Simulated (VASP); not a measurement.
# HfC4 in VASP: notebook

HfC4 is run at these levels: PBE; tasks: single point.

Program: VASP 6.6.1. These are calculated values, not measurements. Logs are shortened: lines on timing, memory, paths and dates and some standing lists are left out, and cuts for length are marked.

## (1) The cell of the first run

The typed cell holds 5 atoms: a = 4.318 Å, b = 4.318 Å, c = 3.386 Å, α = 90.00°, β = 90.00°, γ = 120.00°.

The cell was generated, and may not be a known phase.

## (2) Single point, PBE

Input file INCAR:

```
SYSTEM = HfC4
  PREC = Accurate
  ENCUT = 600
  EDIFF = 1E-6
  ISMEAR = 0
  SIGMA = 0.2
  LREAL = .False.
  LASPH = .True.
  NELM = 120
  ALGO = Normal
  ISIF = 2
  LWAVE = .False.
  LCHARG = .True.
  GGA = PE
  LELF = .True.
  LVHAR = .True.
  NBANDS = 21
  GGA_COMPAT = .False.
```

Input file KPOINTS:

```
regular mesh
0
Gamma
  5 5 4
  0 0 0
```

Input file POSCAR:

```
HfC4
1.0
    4.3183444791      0.0000000000      0.0000000000
   -2.1591722396      3.7397960212      0.0000000000
    0.0000000000      0.0000000000      3.3861397824
Hf C
1 4
Direct
    0.3333333333      0.6666666667      0.7798506988
    0.0000000000      0.0000000000      0.7798002042
    0.5572050201      0.4427949799      0.2798540757
    0.5572050201      0.1144100401      0.2798540757
    0.8855899599      0.4427949799      0.2798540757
```

Potentials or basis: VASP PAW PBE potentials, release 64 (Hf_pv, C).

The run is started by

```
$ cat potpaw_PBE.64/Hf_pv/POTCAR potpaw_PBE.64/C/POTCAR > POTCAR
$ mpirun -np 1 vasp_std > vasp.out
```

OUTCAR:

```text
SYSTEM = HfC4
   PREC = Accurate
   ENCUT = 600
   EDIFF = 1E-6
   ISMEAR = 0
   LREAL = .False.
   LASPH = .True.
   NELM = 120
   ISIF = 2
   GGA = PE

 ion  position               nearest neighbor table
   1  0.333  0.667  0.780-   5 2.38   4 2.38   3 2.38   5 2.38   4 2.38   3 2.38   2 2.49   2 2.49
                             2 2.49
   2  0.000  0.000  0.780-   1 2.49   1 2.49   1 2.49
   3  0.557  0.443  0.280-   5 1.42   4 1.42   1 2.38   1 2.38
   4  0.557  0.114  0.280-   5 1.42   3 1.42   1 2.38   1 2.38
   5  0.886  0.443  0.280-   4 1.42   3 1.42   1 2.38   1 2.38

  LATTYP: Found a hexagonal cell.
 ALAT       =     4.3183444791
 C/A-ratio  =     0.7841291492

  Lattice vectors:

 A1 = (   4.3183444791,   0.0000000000,   0.0000000000)
 A2 = (  -2.1591722396,   3.7397960212,   0.0000000000)
 A3 = (   0.0000000000,   0.0000000000,   3.3861397824)

Analysis of symmetry for initial positions (statically):
=====================================================================
 Subroutine PRICEL returns:
 Original cell was already a primitive cell.

 Routine SETGRP: Setting up the symmetry group for a
 hexagonal supercell.

 Subroutine GETGRP returns: Found  6 space group operations
 (whereof  6 operations were pure point group operations)
 out of a pool of 24 trial point group operations.

The static configuration has the point symmetry C_3v.

Analysis of symmetry for dynamics (positions and initial velocities):
=====================================================================
 Subroutine PRICEL returns:
 Original cell was already a primitive cell.

 Routine SETGRP: Setting up the symmetry group for a
 hexagonal supercell.

 Subroutine GETGRP returns: Found  6 space group operations
 (whereof  6 operations were pure point group operations)
 out of a pool of 24 trial point group operations.

The dynamic configuration has the point symmetry C_3v.

 Subroutine INISYM returns: Found  6 space group operations
 (whereof  6 operations are pure point group operations),
 and found     1 'primitive' translations

----------------------------------------------------------------------------------------

                                     Primitive cell

  volume of cell :      54.6852

  direct lattice vectors                    reciprocal lattice vectors
     4.318344479  0.000000000  0.000000000     0.231570224  0.133697131  0.000000000
    -2.159172240  3.739796021  0.000000000     0.000000000  0.267394263  0.000000000
     0.000000000  0.000000000  3.386139782     0.000000000  0.000000000  0.295321536

  length of vectors
     4.318344479  4.318344479  3.386139782     0.267394263  0.267394263  0.295321536

  position of ions in fractional coordinates (direct lattice)
     0.333333333  0.666666667  0.779850699
     0.000000000  0.000000000  0.779800204
     0.557205020  0.442794980  0.279854076
     0.557205020  0.114410040  0.279854076
     0.885589960  0.442794980  0.279854076

  ion indices of the primitive-cell ions
   primitive index   ion index
                 1           1
                 2           2
                 3           3
                 4           4
                 5           5

----------------------------------------------------------------------------------------

 KPOINTS: regular mesh

Automatic generation of k-mesh.
 Grid dimensions read from file:
 generate k-points for:    5    5    4

 Generating k-lattice:

  Cartesian coordinates                     Fractional coordinates (reciprocal lattice)
     0.046314045  0.026739426  0.000000000     0.200000000  0.000000000  0.000000000
     0.000000000  0.053478853  0.000000000     0.000000000  0.200000000  0.000000000
     0.000000000  0.000000000  0.073830384     0.000000000  0.000000000  0.250000000

  Length of vectors
     0.053478853  0.053478853  0.073830384

  Shift w.r.t. Gamma in fractional coordinates (k-lattice)
     0.000000000  0.000000000  0.000000000

 Subroutine IBZKPT returns following result:
 ===========================================

 Found     17 irreducible k-points:

 Following reciprocal coordinates:
            Coordinates               Weight
  0.000000  0.000000  0.000000      1.000000
  0.200000  0.000000  0.000000      6.000000
  0.400000  0.000000  0.000000      6.000000
  0.200000  0.200000  0.000000      6.000000
  0.400000  0.200000  0.000000      6.000000
  0.000000  0.000000  0.250000      2.000000
[... 9 lines left out ...]
  0.200000  0.200000  0.500000      6.000000
  0.400000  0.200000  0.500000      6.000000
   k-points           NKPTS =     17   k-points in BZ     NKDIM =     17   number of bands    NBANDS=     21
   number of dos      NEDOS =    301   number of ions     NIONS =      5
   total plane-waves  NPLWV =  36288
   dimension x,y,z NGX =    36 NGY =   36 NGZ =   28
   dimension x,y,z NGXF=    72 NGYF=   72 NGZF=   56
   ions per type =               1   4
   NGX,Y,Z   is equivalent  to a cutoff of  13.86, 13.86, 13.75 a.u.
   NGXF,Y,Z  is equivalent  to a cutoff of  27.72, 27.72, 27.49 a.u.
 SYSTEM =  HfC4
   PREC   = accura    normal or accurate (medium, high low for compatibility)
   ISTART =      0    job   : 0-new  1-cont  2-samecut
   ICHARG =      2    charge: 1-file 2-atom 10-const
   ISPIN  =      1    spin polarized calculation?
   LNONCOLLINEAR =      F non collinear calculations
   LSORBIT =      F    spin-orbit coupling
   LASPH  =      T    aspherical Exc in radial PAW
   ENCUT  =  600.0 eV  44.10 Ry    6.64 a.u.   8.62  8.62  6.76*2*pi/ulx,y,z
   NELM   =    120;   NELMIN=  2; NELMDL= -5     # of ELM steps
   EDIFF  = 0.1E-05   stopping-criterion for ELM
   LREAL  =      F    real-space projection
   EDIFFG = 0.1E-04   stopping-criterion for IOM
   NSW    =      0    number of steps for IOM
   IBRION =     -1    ionic relax: 0-MD 1-quasi-New 2-CG
   NFREE  =      0    steps in history (QN), initial steepest desc. (CG)
   ISIF   =      2    stress and relaxation
   ISYM   =      2    0-nonsym 1-usesym 2-fastsym
   POTIM  = 0.5000    time-step for ionic-motion
   TEBEG  =    0.0;   TEEND  =   0.0 temperature during run
   PSTRESS=    0.0 pullay stress
   NELECT =      26.0000    total number of electrons
   NUPDOWN=      -1.0000    fix difference up-down
   EMIN   =  10.00;   EMAX   =-10.00  energy-range for DOS
   EFERMI =   0.00;   METHOD = LEGACY
   ISMEAR =     0;   SIGMA  =   0.20  broadening in eV -4-tet -1-fermi 0-gaus
   EFERMI_NEDOS =   21; number of points for ismear=-14 and -15
   IALGO  =     38    algorithm
   IMIX   =      4    mixing-type and parameters
     AMIX     =   0.40;   BMIX     =  1.00
     AMIX_MAG =   1.60;   BMIX_MAG =  1.00
  volume/ion in A,a.u.               =      10.94        73.81
  Fermi-wavevector in a.u.,A,eV,Ry     =   1.277740  2.414579 22.213147  1.632620
  Thomas-Fermi vector in A             =   2.410323
   LORBIT       =      0    0 simple, 1 ext, 2 COOP (PROOUT), +10 PAW based schemes
   GGA     = PE    functional components
   LHFCALC =     F    Hartree Fock is set to
   AEXX    =    0.0000 exact exchange contribution
   IVDW    =     0    specifies the selected vdW correction
   LEPSILON=     F    determine dielectric tensor
   LRPA    =     F    only Hartree local field effects (RPA)
 non-spin polarized calculation
 Gauss-broadening in eV      SIGMA  =   0.20
  energy-cutoff  :      600.00
  volume of cell :       54.69
 maximum number of plane-waves:      1842
 NGX is ok and might be reduce to    36

 number of electron      26.0000000 magnetization

 Free energy of the ion-electron system (eV)
  ---------------------------------------------------
  ext. energy  EPLUGINS =         0.00000000
  ---------------------------------------------------
  free energy    TOTEN  =       -38.96742185 eV

  energy without entropy =      -38.91247311  energy(sigma->0) =      -38.93994748

 E-fermi :   4.5336     XC(G=0): -11.3320

 val. band max:        4.5275862439   @ k =   0.2000   0.2000   0.0000
 cond. band min:       4.6345089583   @ k =   0.0000   0.0000   0.0000
 fundamental gap:      0.1069227144
 Fermi energy:         4.5336478107

 k-point     1 :       0.0000    0.0000    0.0000
  band No.  band energies     occupation
      1     -25.5301      2.00000
      2     -25.5301      2.00000
      3     -25.3993      2.00000
      4     -13.8004      2.00000
      5      -5.2717      2.00000
      6      -3.0766      2.00000
[... 13 lines left out ...]
     20      11.9332      0.00000
     21      11.9332      0.00000

 k-point     2 :       0.2000    0.0000    0.0000
  band No.  band energies     occupation
      1     -25.5436      2.00000
      2     -25.5333      2.00000
      3     -25.3980      2.00000
      4     -13.7226      2.00000
      5      -5.6628      2.00000
      6      -3.1010      2.00000
[... 13 lines left out ...]
     20      11.9354      0.00000
     21      12.2804      0.00000

 k-point     3 :       0.4000    0.0000    0.0000
  band No.  band energies     occupation
      1     -25.5653      2.00000
      2     -25.5384      2.00000
      3     -25.3959      2.00000
      4     -13.5958      2.00000
      5      -6.0078      2.00000
      6      -3.1401      2.00000
[... 13 lines left out ...]
     20      10.9315      0.00000
     21      12.8621      0.00000

 k-point     4 :       0.2000    0.2000    0.0000
  band No.  band energies     occupation
      1     -25.5576      2.00000
      2     -25.5410      2.00000
      3     -25.3963      2.00000
      4     -13.6208      2.00000
      5      -5.8633      2.00000
      6      -3.8568      2.00000
[... 13 lines left out ...]
     20      11.1361      0.00000
     21      12.8567      0.00000

 k-point     5 :       0.4000    0.2000    0.0000
  band No.  band energies     occupation
      1     -25.5643      2.00000
      2     -25.5477      2.00000
      3     -25.3953      2.00000
      4     -13.5582      2.00000
      5      -5.8019      2.00000
      6      -4.4701      2.00000
[... 13 lines left out ...]
     20      10.0953      0.00000
     21      13.2318      0.00000

 k-point     6 :       0.0000    0.0000    0.2500
  band No.  band energies     occupation
      1     -25.5367      2.00000
      2     -25.5138      2.00000
      3     -25.5138      2.00000
      4     -13.6134      2.00000
      5      -5.2466      2.00000
      6      -2.8643      2.00000
[... 13 lines left out ...]
     20      12.6953      0.00000
     21      12.6953      0.00000

 k-point     7 :       0.2000    0.0000    0.2500
  band No.  band energies     occupation
      1     -25.5348      2.00000
      2     -25.5258      2.00000
      3     -25.5167      2.00000
      4     -13.5699      2.00000
      5      -5.3198      2.00000
      6      -2.9937      2.00000
[... 13 lines left out ...]
     20      12.0784      0.00000
     21      12.1173      0.00000
[... 123 lines left out ...]
      1     -25.6700      2.00000
      2     -25.4974      2.00000
      3     -25.4974      2.00000
      4     -13.4166      2.00000
      5      -5.3531      2.00000
      6      -2.6629      2.00000
[... 13 lines left out ...]
     20      13.0573      0.00000
     21      13.0573      0.00000

 k-point    14 :       0.2000    0.0000    0.5000
  band No.  band energies     occupation
      1     -25.6669      2.00000
      2     -25.5085      2.00000
      3     -25.5001      2.00000
      4     -13.4111      2.00000
      5      -4.9919      2.00000
      6      -3.2402      2.00000
[... 13 lines left out ...]
     20      12.3547      0.00000
     21      12.7843      0.00000

 k-point    15 :       0.4000    0.0000    0.5000
  band No.  band energies     occupation
      1     -25.6619      2.00000
      2     -25.5265      2.00000
      3     -25.5045      2.00000
      4     -13.4012      2.00000
      5      -4.2257      2.00000
      6      -3.8744      2.00000
[... 13 lines left out ...]
     20      11.6240      0.00000
     21      12.4407      0.00000

 k-point    16 :       0.2000    0.2000    0.5000
  band No.  band energies     occupation
      1     -25.6629      2.00000
      2     -25.5202      2.00000
      3     -25.5065      2.00000
      4     -13.4030      2.00000
      5      -4.4178      2.00000
      6      -3.7974      2.00000
[... 13 lines left out ...]
     20      11.6312      0.00000
     21      12.1652      0.00000

 k-point    17 :       0.4000    0.2000    0.5000
  band No.  band energies     occupation
      1     -25.6604      2.00000
      2     -25.5258      2.00000
      3     -25.5121      2.00000
      4     -13.3976      2.00000
      5      -4.0945      2.00000
      6      -3.9773      2.00000
[... 13 lines left out ...]
     20      11.5132      0.00000
     21      11.6334      0.00000

------------------------ aborting loop because EDIFF is reached ----------------------------------------

  FORCE on cell =-STRESS in cart. coord.  units (eV):
  Direction    XX          YY          ZZ          XY          YZ          ZX
  --------------------------------------------------------------------------------------
  -------------------------------------------------------------------------------------
  Total       -0.0779996     -0.0779996     -0.4269886      0.0000000      0.0000000     -0.0000000
  in kB       -2.2852455     -2.2852455    -12.5099838      0.0000000      0.0000000     -0.0000000
  external PRESSURE =      -5.6934916 kB  Pullay stress =       0.0000000 kB

 VOLUME and BASIS-vectors are now :
 -----------------------------------------------------------------------------
  energy-cutoff  :      600.00
  volume of cell :       54.69
      direct lattice vectors                 reciprocal lattice vectors
     4.318344479  0.000000000  0.000000000     0.231570224  0.133697131  0.000000000
    -2.159172240  3.739796021  0.000000000     0.000000000  0.267394263  0.000000000
     0.000000000  0.000000000  3.386139782     0.000000000  0.000000000  0.295321536

 POSITION                                       TOTAL-FORCE (eV/Angst)
 -----------------------------------------------------------------------------------
     -0.00000      2.49320      2.64068         0.000000      0.000000     -0.000504
      0.00000      0.00000      2.64051         0.000000      0.000000      0.001087
      1.45013      1.65596      0.94763        -0.238511      0.137704     -0.000194
      2.15917      0.42787      0.94763         0.000000     -0.275409     -0.000194
      2.86821      1.65596      0.94763         0.238511      0.137704     -0.000194
 -----------------------------------------------------------------------------------
    total drift:                               -0.000000      0.000000     -0.000009

  FREE ENERGIE OF THE ION-ELECTRON SYSTEM (eV)
  ---------------------------------------------------
  free  energy   TOTEN  =       -38.9674218535 eV

  energy  without entropy=      -38.9124731100  energy(sigma->0) =      -38.93994748
```

Wall time 32 s (1 thread of Intel Xeon 8481C, shared host); peak memory 0.19 GiB.

What came out:

```yaml
Free_energy: -38.9674 eV
Pressure: -0.6 GPa
Largest_force: 0.275 eV/Å
Band_gap_on_the_k_mesh: zero (bands 13 and 14 overlap by 0.26 eV)
```

Forces in eV/Å, atoms in the order of the input:
```
Hf   0.000  0.000 -0.001
C    0.000  0.000  0.001
C   -0.239  0.138  0.000
C    0.000 -0.275  0.000
C    0.239  0.138  0.000
```

Levels at points of the mesh, in eV from the Fermi level:
```
           k point  band 11  band 12  band 13  band 14  band 15  band 16
(0.00, 0.00, 0.00)    -2.61     0.10     0.10     0.69     0.69     1.75
(0.00, 0.00, 0.50)    -3.40    -2.25    -2.25     0.74     2.04     2.04
```

Caveat: the k points lie up to 0.46 Å⁻¹ apart; spin-orbit coupling is left out, which moves the levels of the heavy elements.

## (3) Single point, PBE

Input file INCAR:

```
ALGO = Normal
EDIFF = 1E-6
ENCUT = 600
GGA = PE
GGA_COMPAT = F
ISIF = 2
ISMEAR = 0
LASPH = T
LCHARG = F
LREAL = F
LWAVE = F
NBANDS = 37
NELM = 120
PREC = Accurate
SIGMA = 0.2
```

Input file KPOINTS:

```
k-points
0
Gamma
  4 4 3
```

Input file POSCAR:

```
HfC4
1.0
    5.0767426654      0.0000000000      0.0000000000
   -2.5383713327      4.3965881167      0.0000000000
    0.0000000000      0.0000000000      6.4672390727
Hf C
2 8
Direct
    0.6666666667      0.3333333333      0.0000000000
    0.0000000000      0.0000000000      0.0000000000
    0.8530853751      0.1469146249      0.5000000000
    0.8530853751      0.7061707501      0.5000000000
    0.2938292499      0.1469146249      0.5000000000
    0.2354084305      0.7645915695      0.0000000000
    0.2354084305      0.4708168610      0.0000000000
    0.5291831390      0.7645915695      0.0000000000
    0.0000000000      0.0000000000      0.3746629910
    0.0000000000      0.0000000000      0.6253370090
```

Potentials or basis: VASP PAW PBE potentials, release 64 (Hf_pv, C).

The run is started by

```
$ cat potpaw_PBE.64/Hf_pv/POTCAR potpaw_PBE.64/C/POTCAR > POTCAR
$ mpirun -np 1 vasp_std > vasp.out
```

Wall time 41 s (1 thread of Intel Xeon 8481C, shared host); peak memory 0.3 GiB.

It converged, with:

```
Free energy            : -74.5819 eV
Pressure               : -0.1 GPa
Largest force          : 0.125 eV/Å
Band gap on the k mesh : zero (bands 26 and 27 overlap by 0.83 eV)
```

Forces in eV/Å, atoms in the order of the input:
```
Hf   0.000  0.000  0.000
Hf   0.000  0.000  0.000
C   -0.097  0.056  0.000
C    0.000 -0.112  0.000
C    0.097  0.056  0.000
C    0.013 -0.008  0.000
C    0.000  0.015  0.000
C   -0.013 -0.008  0.000
C    0.000  0.000 -0.125
C    0.000  0.000  0.125
```

Stress tensor (GPa, compression positive):
```
-0.30  0.00  0.00
 0.00 -0.30  0.00
 0.00  0.00  0.36
```

Levels at points of the mesh, in eV from the Fermi level:
```csv
k point,band 23,band 24,band 25,band 26,band 27,band 28,band 29,band 30
"(0.00, 0.00, 0.00)",-2.54,0.20,0.20,0.66,0.66,0.84,0.84,1.29
"(0.50, 0.00, 0.00)",-1.90,-0.72,-0.61,-0.58,0.16,0.58,0.90,1.64
```

Caveat: spin-orbit coupling is left out, which moves the levels of the heavy elements.

The gap in the log of VASP goes by the Fermi energy; the results here count the filled bands.